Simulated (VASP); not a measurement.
Wanted: the native input for a VASP 6.6.1 run.

```
Task                   : single point
Functional             : PBE
Dispersion             : D3(BJ)
Potentials or basis    : VASP PAW PBE potentials, release 64 (Ge_d)
Cutoff                 : 520 eV
k mesh                 : 9 × 9 × 1
Occupations            : gaussian, width 0.1 eV
Spin                   : no spin polarisation
Dipole correction      : yes
Further INCAR settings : ALGO = Normal; EDIFF = 1e-07; NBANDS = 36
```

The structure of Ge lies in POSCAR:

```
Ge
1.0
    4.0226895460      0.0000000000      0.0000000000
   -2.0113447730      3.4837513384      0.0000000000
    0.0000000000      0.0000000000     18.8685220369
Ge
4
Direct
    0.3333333333      0.6666666667      0.2747571330
    0.6666666667      0.3333333333      0.2384924474
    0.1111111111      0.8888888889      0.5389146016
    0.4444444444      0.5555555556      0.5026499161
```

This cell differs from its parent crystal: layers slid over each other.

The input as run:

INCAR

```
PREC = Accurate
ENCUT = 520
EDIFF = 1E-7
ISMEAR = 0
SIGMA = 0.1
LREAL = False
LASPH = True
NELM = 80
ALGO = Normal
ISIF = 2
LWAVE = False
LCHARG = False
LDIPOL = True
IDIPOL = 3
DIPOL = 0.5 0.5 0.389
GGA = PE
IVDW = 12
NBANDS = 36
```

KPOINTS

```
Automatic mesh
0
Gamma
  9 9 1
```

Potentials or basis: VASP PAW PBE potentials, release 64 (Ge_d).

Run with:

```bash
$ cat potpaw_PBE.64/Ge_d/POTCAR > POTCAR
$ mpirun -np 1 vasp_std > vasp.out
```

It gave:

```yaml
Largest_force: 0.140 eV/Å
Band_gap_on_the_k_mesh: 0.11 eV
Dispersion_energy_per_atom: -0.189 eV
```

Caveat: the cell differs from its parent crystal (layers slid over each other).

Run time: 3.3 min on 1 thread of Intel(R) Xeon(R) 6975P-C (Granite Rapids) (shared host), peak memory 0.45 GiB.
